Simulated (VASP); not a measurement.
Al3InN4:

```
Al In N
1.0
    -2.42090    2.42090    4.84180
     2.42090   -2.42090    4.84180
     2.42090    2.42090   -4.84180
Al In N
3 1 4
Direct
  0.00000 0.00000 0.00000
  0.75000 0.25000 0.50000
  0.25000 0.75000 0.50000
  0.50000 0.50000 0.00000
  0.75000 0.75000 0.00000
  0.25000 0.25000 0.00000
  0.50000 0.00000 0.50000
  0.00000 0.50000 0.50000
```

```yaml
Program: VASP 6.6.1
Task: relaxation of cell and atoms
Functional: PBE
Potentials_or_basis: VASP PAW PBE potentials, release 64 (Al, In_d, N)
Cutoff: 600 eV
k_mesh: 6 × 6 × 6
Occupations: gaussian, width 0.1 eV
Spin: no spin polarisation
```

At the start: pressure -35.6 GPa; volume 14.19 Å³/atom.

Task: How do energy, volume and symmetry change on relaxing?

Result: Over 9 steps the energy falls by 737.1 meV/atom and the volume is 9.75 Å³/atom (-31.2 %); space group I4/mmm (No. 139, to 0.1 Å) before and after.

The path:
| step | energy change (eV) | largest force (eV/Å) | pressure (GPa) | volume (Å³) |
| --- | --- | --- | --- | --- |
| 1 | 0.0000 | 0.9804 | -35.58 | 113.51 |
| 2 | -4.7535 | 2.7109 | 35.55 | 69.21 |
| 3 | -5.6102 | 2.1862 | 0.44 | 78.21 |
| 4 | -5.6082 | 2.2183 | 2.23 | 77.59 |
| 5 | -5.8693 | 0.3258 | 3.60 | 76.76 |
| 6 | -5.8726 | 0.0632 | 3.94 | 76.66 |
| 7 | -5.8828 | 0.0592 | -3.31 | 79.21 |
| 8 | -5.8935 | 0.0102 | -0.40 | 78.13 |
| 9 | -5.8966 | 0.0162 | -0.11 | 78.04 |

Final structure:
```
Al In N
1.0
    -2.14840    2.14840    4.22685
     2.14840   -2.14840    4.22685
     2.14840    2.14840   -4.22685
Al In N
3 1 4
Direct
  0.00000 0.00000 0.00000
  0.75000 0.25000 0.50000
  0.25000 0.75000 0.50000
  0.50000 0.50000 0.00000
  0.76807 0.76807 0.00000
  0.23193 0.23193 0.00000
  0.50000 0.00000 0.50000
  0.00000 0.50000 0.50000
```

Caveat: the volume moved by over 15 % at a fixed basis, so the end points are rough.

Time and hardware: the PBE cell relaxation behind this (8 atoms in its input) took 30 min of wall time on one MPI rank of virtual AMD Turin. Command: `mpirun -np 1 vasp_std > vasp.out`. The host was shared with other jobs.
